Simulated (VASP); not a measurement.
# PtSe2 in VASP: single point with PBE0

Aim: the single point of PtSe2 with PBE0.

All numbers are computed with VASP 6.6.1; they aren't measurements. Logs are shortened: lines on timing, memory, paths and dates and some standing lists are left out, and cuts for length are marked.

**1. The cell of the first run**

The cell holds a sheet with vacuum, 3 atoms: a = 3.707 Å, b = 3.707 Å, c = 18.649 Å, α = 90.00°, β = 90.00°, γ = 120.00°.

**2. Single point, PBE0**

POSCAR

```
PtSe2
1.0
    3.7069206406      0.0000000000      0.0000000000
   -1.8534603203      3.2102874446      0.0000000000
    0.0000000000      0.0000000000     18.6490969581
Se Pt
2 1
Direct
    0.3333333333      0.6666666667      0.4289751948
    0.6666666667      0.3333333333      0.5710248052
    0.0000000000      0.0000000000      0.5000000000
```

INCAR.step1

```
SYSTEM = PtSe2
PREC = Accurate ; ENCUT = 400
EDIFF = 1E-5 ; ISMEAR = 0
SIGMA = 0.03 ; LREAL = .False.
LASPH = .True. ; NELM = 120
ALGO = Normal ; ISIF = 2
LWAVE = .True. ; LCHARG = .False.
LDIPOL = .True. ; IDIPOL = 3
DIPOL = 0.5 0.5 0.500 ; GGA = PE
NBANDS = 18 ; GGA_COMPAT = .False.
NELMDL = -8
```

INCAR.step2

```
SYSTEM = PtSe2
PREC = Accurate ; ENCUT = 400
EDIFF = 1E-6 ; ISMEAR = 0
SIGMA = 0.03 ; LREAL = .False.
LASPH = .True. ; NELM = 120
ALGO = Normal ; ISIF = 2
LWAVE = .False. ; LCHARG = .False.
LDIPOL = .True. ; IDIPOL = 3
DIPOL = 0.5 0.5 0.500 ; GGA = PE
LHFCALC = .True. ; AEXX = 0.25
PRECFOCK = Normal ; ISTART = 1
NBANDS = 18 ; GGA_COMPAT = .False.
```

KPOINTS

```
regular mesh
0
Gamma
  6 6 1
  0 0 0
```

Potentials or basis: VASP PAW PBE potentials, release 64 (Se, Pt).

The run is started by

```
$ cat potpaw_PBE.64/Se/POTCAR potpaw_PBE.64/Pt/POTCAR > POTCAR
$ cp INCAR.step1 INCAR
$ mpirun -np 1 vasp_std > vasp.out
$ cp INCAR.step2 INCAR
$ mpirun -np 1 vasp_std > vasp.out
```

OUTCAR:

```text
SYSTEM = PtSe2
   PREC = Accurate
   ENCUT = 400
   EDIFF = 1E-6
   ISMEAR = 0
   LREAL = .False.
   LASPH = .True.
   NELM = 120
   ISIF = 2
   GGA = PE
   LHFCALC = .True.
   AEXX = 0.25
   PRECFOCK = Normal
   ISTART = 1

 ion  position               nearest neighbor table
   1  0.333  0.667  0.429-   3 2.52   3 2.52   3 2.52
   2  0.667  0.333  0.571-   3 2.52   3 2.52   3 2.52
   3  0.000  0.000  0.500-   1 2.52   2 2.52   2 2.52   1 2.52   2 2.52   1 2.52

  LATTYP: Found a hexagonal cell.
 ALAT       =     3.7069206406
 C/A-ratio  =     5.0308864867

  Lattice vectors:

 A1 = (   3.7069206406,   0.0000000000,   0.0000000000)
 A2 = (  -1.8534603203,   3.2102874446,   0.0000000000)
 A3 = (   0.0000000000,   0.0000000000,  18.6490969581)

Analysis of symmetry for initial positions (statically):
=====================================================================
 Subroutine PRICEL returns:
 Original cell was already a primitive cell.

 Routine SETGRP: Setting up the symmetry group for a
 hexagonal supercell.

 Subroutine GETGRP returns: Found 12 space group operations
 (whereof 12 operations were pure point group operations)
 out of a pool of 24 trial point group operations.

The static configuration has the point symmetry D_3d.

Analysis of symmetry for dynamics (positions and initial velocities):
=====================================================================
 Subroutine PRICEL returns:
 Original cell was already a primitive cell.

 Routine SETGRP: Setting up the symmetry group for a
 hexagonal supercell.

 Subroutine GETGRP returns: Found 12 space group operations
 (whereof 12 operations were pure point group operations)
 out of a pool of 24 trial point group operations.

The dynamic configuration has the point symmetry D_3d.

 Subroutine INISYM returns: Found 12 space group operations
 (whereof 12 operations are pure point group operations),
 and found     1 'primitive' translations

----------------------------------------------------------------------------------------

                                     Primitive cell

  volume of cell :     221.9295

  direct lattice vectors                    reciprocal lattice vectors
     3.706920641  0.000000000  0.000000000     0.269765689  0.155749293  0.000000000
    -1.853460320  3.210287445  0.000000000     0.000000000  0.311498586  0.000000000
     0.000000000  0.000000000 18.649096958     0.000000000  0.000000000  0.053621899

  length of vectors
     3.706920641  3.706920641 18.649096958     0.311498586  0.311498586  0.053621899

  position of ions in fractional coordinates (direct lattice)
     0.333333333  0.666666667  0.428975195
     0.666666667  0.333333333  0.571024805
     0.000000000  0.000000000  0.500000000

  ion indices of the primitive-cell ions
   primitive index   ion index
                 1           1
                 2           2
                 3           3

----------------------------------------------------------------------------------------

 KPOINTS: regular mesh

Automatic generation of k-mesh.
 Grid dimensions read from file:
 generate k-points for:    6    6    1

 Generating k-lattice:

  Cartesian coordinates                     Fractional coordinates (reciprocal lattice)
     0.044960948  0.025958216  0.000000000     0.166666667  0.000000000  0.000000000
     0.000000000  0.051916431  0.000000000     0.000000000  0.166666667  0.000000000
     0.000000000  0.000000000  0.053621899     0.000000000  0.000000000  1.000000000

  Length of vectors
     0.051916431  0.051916431  0.053621899

  Shift w.r.t. Gamma in fractional coordinates (k-lattice)
     0.000000000  0.000000000  0.000000000

 Subroutine IBZKPT returns following result:
 ===========================================

 Found      7 irreducible k-points:

 Following reciprocal coordinates:
            Coordinates               Weight
  0.000000  0.000000  0.000000      1.000000
  0.166667 -0.000000  0.000000      6.000000
  0.333333 -0.000000  0.000000      6.000000
  0.500000 -0.000000  0.000000      3.000000
  0.166667  0.166667  0.000000      6.000000
  0.333333  0.166667  0.000000     12.000000
  0.333333  0.333333  0.000000      2.000000
   k-points           NKPTS =      7   k-points in BZ     NKDIM =     36   number of bands    NBANDS=     18
   number of dos      NEDOS =    301   number of ions     NIONS =      3
   total plane-waves  NPLWV =  72576
   dimension x,y,z NGX =    24 NGY =   24 NGZ =  126
   dimension x,y,z NGXF=    48 NGYF=   48 NGZF=  252
   ions per type =               2   1
   NGX,Y,Z   is equivalent  to a cutoff of  10.76, 10.76, 11.23 a.u.
   NGXF,Y,Z  is equivalent  to a cutoff of  21.53, 21.53, 22.46 a.u.
 SYSTEM =  PtSe2
   PREC   = accura    normal or accurate (medium, high low for compatibility)
   ISTART =      1    job   : 0-new  1-cont  2-samecut
   ICHARG =      0    charge: 1-file 2-atom 10-const
   ISPIN  =      1    spin polarized calculation?
   LNONCOLLINEAR =      F non collinear calculations
   LSORBIT =      F    spin-orbit coupling
   LASPH  =      T    aspherical Exc in radial PAW
   ENCUT  =  400.0 eV  29.40 Ry    5.42 a.u.   6.05  6.05 30.41*2*pi/ulx,y,z
   NELM   =    120;   NELMIN=  2; NELMDL=  0     # of ELM steps
   EDIFF  = 0.1E-05   stopping-criterion for ELM
   LREAL  =      F    real-space projection
   EDIFFG = 0.1E-04   stopping-criterion for IOM
   NSW    =      0    number of steps for IOM
   IBRION =     -1    ionic relax: 0-MD 1-quasi-New 2-CG
   NFREE  =      0    steps in history (QN), initial steepest desc. (CG)
   ISIF   =      2    stress and relaxation
   ISYM   =      3    0-nonsym 1-usesym 2-fastsym
   POTIM  = 0.5000    time-step for ionic-motion
   TEBEG  =    0.0;   TEEND  =   0.0 temperature during run
   PSTRESS=    0.0 pullay stress
   NELECT =      22.0000    total number of electrons
   NUPDOWN=      -1.0000    fix difference up-down
   EMIN   =  10.00;   EMAX   =-10.00  energy-range for DOS
   EFERMI =   0.00;   METHOD = LEGACY
   ISMEAR =     0;   SIGMA  =   0.03  broadening in eV -4-tet -1-fermi 0-gaus
   EFERMI_NEDOS =   21; number of points for ismear=-14 and -15
   IALGO  =     38    algorithm
   IMIX   =      1    mixing-type and parameters
     AMIX     =   0.40;   BMIX     =  1.00
     AMIX_MAG =   1.60;   BMIX_MAG =  1.00
  volume/ion in A,a.u.               =      73.98       499.22
  Fermi-wavevector in a.u.,A,eV,Ry     =   0.757665  1.431780  7.810515  0.574057
  Thomas-Fermi vector in A             =   1.856062
   LORBIT       =      0    0 simple, 1 ext, 2 COOP (PROOUT), +10 PAW based schemes
   GGA     = PE    functional components
   LHFCALC =     T    Hartree Fock is set to
   PRECFOCK=normal    Normal, Fast or Accurate (Low or Medium for compatibility)
   ENCUT4O =  -1.0   cutoff for four orbital integrals eV
   NKREDX  =     1    reduce k-point grid by
   NKREDY  =     1    reduce k-point grid by
   NKREDZ  =     1    reduce k-point grid by
   AEXX    =    0.2500 exact exchange contribution
   HFSCREEN=    0.0000 screening length (either q_TF or 0.3 A-1)
   HFSCREENC=   0.0000 screening length for correlation (either q_TF or 0.3 A-1)
   ENCUTFOCK=  -1.0 apply spherical cutoff to Coloumb kernel
   IVDW    =     0    specifies the selected vdW correction
   LEPSILON=     F    determine dielectric tensor
   LRPA    =     F    only Hartree local field effects (RPA)
 non-spin polarized calculation
 Gauss-broadening in eV      SIGMA  =   0.03
  energy-cutoff  :      400.00
  volume of cell :      221.93
 maximum number of plane-waves:      4110
  NGX = 20; NGY = 20; NGZ = 96

 number of electron      22.0000005 magnetization

 dipolmoment           0.000000      0.000000      0.000000 electrons x Angstroem

 Free energy of the ion-electron system (eV)
  ---------------------------------------------------
  ext. energy  EPLUGINS =         0.00000000
  ---------------------------------------------------
  free energy    TOTEN  =       -18.85115285 eV

  energy without entropy =      -18.85115285  energy(sigma->0) =      -18.85115285

 E-fermi :  -3.2956     XC(G=0):  -2.7978

 val. band max:       -3.4352564393   @ k =   0.0000   0.0000   0.0000
 cond. band min:      -0.5869461107   @ k =   0.1667  -0.0000   0.0000
 fundamental gap:      2.8483103286
 Fermi energy:        -3.2955891597

 k-point     1 :       0.0000    0.0000    0.0000
  band No.  band energies     occupation
      1     -18.9669      2.00000
      2     -16.9925      2.00000
      3      -9.4641      2.00000
      4      -9.2438      2.00000
      5      -9.2438      2.00000
      6      -7.2126      2.00000
[... 10 lines left out ...]
     17       3.6182      0.00000
     18       4.7787      0.00000

 k-point     2 :       0.1667   -0.0000    0.0000
  band No.  band energies     occupation
      1     -18.6431      2.00000
      2     -17.0103      2.00000
      3      -9.3300      2.00000
      4      -9.1269      2.00000
      5      -9.0391      2.00000
      6      -7.5910      2.00000
[... 10 lines left out ...]
     17       4.5329      0.00000
     18       5.2538      0.00000

 k-point     3 :       0.3333   -0.0000    0.0000
  band No.  band energies     occupation
      1     -17.8629      2.00000
      2     -17.0598      2.00000
      3      -9.6591      2.00000
      4      -8.7589      2.00000
      5      -8.6408      2.00000
      6      -8.1649      2.00000
[... 10 lines left out ...]
     17       5.1141      0.00000
     18       5.5756      0.00000

 k-point     4 :       0.5000   -0.0000    0.0000
  band No.  band energies     occupation
      1     -17.3486      2.00000
      2     -17.1098      2.00000
      3     -10.4064      2.00000
      4      -8.7561      2.00000
      5      -8.2115      2.00000
      6      -7.7105      2.00000
[... 10 lines left out ...]
     17       6.1195      0.00000
     18       6.5135      0.00000

 k-point     5 :       0.1667    0.1667    0.0000
  band No.  band energies     occupation
      1     -18.0829      2.00000
      2     -17.0440      2.00000
      3      -9.2472      2.00000
      4      -8.9811      2.00000
      5      -8.7105      2.00000
      6      -7.9526      2.00000
[... 10 lines left out ...]
     17       4.9786      0.00000
     18       5.7344      0.00000

 k-point     6 :       0.3333    0.1667    0.0000
  band No.  band energies     occupation
      1     -17.3790      2.00000
      2     -17.0928      2.00000
      3      -9.8943      2.00000
      4      -8.9908      2.00000
      5      -8.2943      2.00000
      6      -7.8188      2.00000
[... 10 lines left out ...]
     17       6.1859      0.00000
     18       6.5104      0.00000

 k-point     7 :       0.3333    0.3333    0.0000
  band No.  band energies     occupation
      1     -17.1103      2.00000
      2     -17.1103      2.00000
      3      -9.3578      2.00000
      4      -9.1175      2.00000
      5      -9.1175      2.00000
      6      -7.5171      2.00000
[... 10 lines left out ...]
     17       6.8040      0.00000
     18       7.1756      0.00000

------------------------ aborting loop because EDIFF is reached ----------------------------------------

 vacuum level on the upper side and lower side of the slab       (xc-potential included)        -0.006        -0.006

  FORCE on cell =-STRESS in cart. coord.  units (eV):
  Direction    XX          YY          ZZ          XY          YZ          ZX
  --------------------------------------------------------------------------------------
  -------------------------------------------------------------------------------------
  Total       -1.1769896     -1.1769896     -1.0628421     -0.0000000      0.0000000     -0.0000000
  in kB       -8.4970507     -8.4970507     -7.6729844     -0.0000000      0.0000000     -0.0000000
  external PRESSURE =      -8.2223619 kB  Pullay stress =       0.0000000 kB

 VOLUME and BASIS-vectors are now :
 -----------------------------------------------------------------------------
  energy-cutoff  :      400.00
  volume of cell :      221.93
      direct lattice vectors                 reciprocal lattice vectors
     3.706920641  0.000000000  0.000000000     0.269765689  0.155749293  0.000000000
    -1.853460320  3.210287445  0.000000000     0.000000000  0.311498586  0.000000000
     0.000000000  0.000000000 18.649096958     0.000000000  0.000000000  0.053621899

 POSITION                                       TOTAL-FORCE (eV/Angst)
 -----------------------------------------------------------------------------------
     -0.00000      2.14019      8.00000        -0.000000      0.000000      0.379574
      1.85346      1.07010     10.64910         0.000000     -0.000000     -0.379574
      0.00000      0.00000      9.32455        -0.000000      0.000000      0.000000
 -----------------------------------------------------------------------------------
    total drift:                               -0.000000     -0.000000     -0.000013

  FREE ENERGIE OF THE ION-ELECTRON SYSTEM (eV)
  ---------------------------------------------------
  free  energy   TOTEN  =       -18.8511528499 eV

  energy  without entropy=      -18.8511528499  energy(sigma->0) =      -18.85115285

 vacuum level on the upper side and lower side of the slab         3.037         3.037
```

Run time: 16 min. Hardware: 1 thread of Oxide Virtual Turin-like, shared host; peak memory 0.23 GiB.

Results:

| Property | Result |
| --- | --- |
| Free energy | -18.8512 eV |
| Largest force | 0.380 eV/Å |
| Band gap on the k mesh | 2.85 eV (least direct gap 3.02 eV) |

Forces in eV/Å, atoms in the order of the input:
```
Se   0.000  0.000  0.380
Se   0.000  0.000 -0.380
Pt   0.000  0.000  0.000
```

Levels at points of the mesh, in eV from the valence-band top:
```tsv
k point	band 9	band 10	band 11	band 12	band 13	band 14
(0.00, 0.00, 0.00)	-0.73	0.00	0.00	4.29	4.29	5.89
(0.50, 0.00, 0.00)	-2.63	-2.04	-1.68	3.79	4.06	6.23
```

Caveat: the PAW data sets were made with another functional, which shifts forces and pressure a little; spin-orbit coupling is left out, which moves the levels of the heavy elements.
